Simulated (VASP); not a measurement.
**LaHg: single point with r2SCAN**

Crystal: LaHg.

```
La Hg
1.0
     3.84975    0.00000    0.00000
     0.00000    3.84975    0.00000
     0.00000    0.00000    3.84975
La Hg
1 1
Direct
  0.00000 0.00000 0.00000
  0.50000 0.50000 0.50000
```

| Quantity | Value |
| --- | --- |
| Program | VASP 6.6.1 |
| Task | single point |
| Functional | r2SCAN |
| Potentials or basis | VASP PAW PBE potentials, release 64 (La, Hg) |
| Cutoff | 550 eV |
| k mesh | 6 × 6 × 6 |
| Occupations | gaussian, width 0.1 eV |
| Spin | no spin polarisation |
| Dipole correction | no |
| Further INCAR settings | ALGO = Normal; EDIFF = 1e-06; NBANDS = 18 |

```json
{
 "Pressure": "1.9 GPa",
 "Band gap on the k mesh": "zero (an odd number of electrons rules out a gap without spin polarisation)"
}
```

Levels at points of the mesh, in eV from the Fermi level:
```csv
k point,band 8,band 9,band 10,band 11,band 12,band 13,band 14,band 15,band 16,band 17
"(0.00, 0.00, 0.00)",-7.66,-7.66,-7.50,-0.02,-0.02,1.65,1.65,1.65,1.80,1.80
"(0.50, 0.00, 0.00)",-7.63,-7.63,-4.85,-2.90,-0.11,0.89,0.89,1.70,1.76,1.93
"(0.50, 0.50, 0.00)",-7.88,-7.31,-5.18,0.09,0.09,0.70,1.67,1.77,1.77,2.12
"(0.50, 0.50, 0.50)",-7.30,-7.30,-3.04,-2.40,-2.40,-2.40,1.84,1.84,1.84,2.08
```

Wall time 2.3 min on 1 thread of Intel(R) Xeon(R) Processor (Emerald Rapids), with other jobs on the host, peak memory 0.19 GiB.

Caveat: the PAW data sets were made with another functional, which shifts forces and pressure a little; spin-orbit coupling is left out, which moves the levels of the heavy elements.
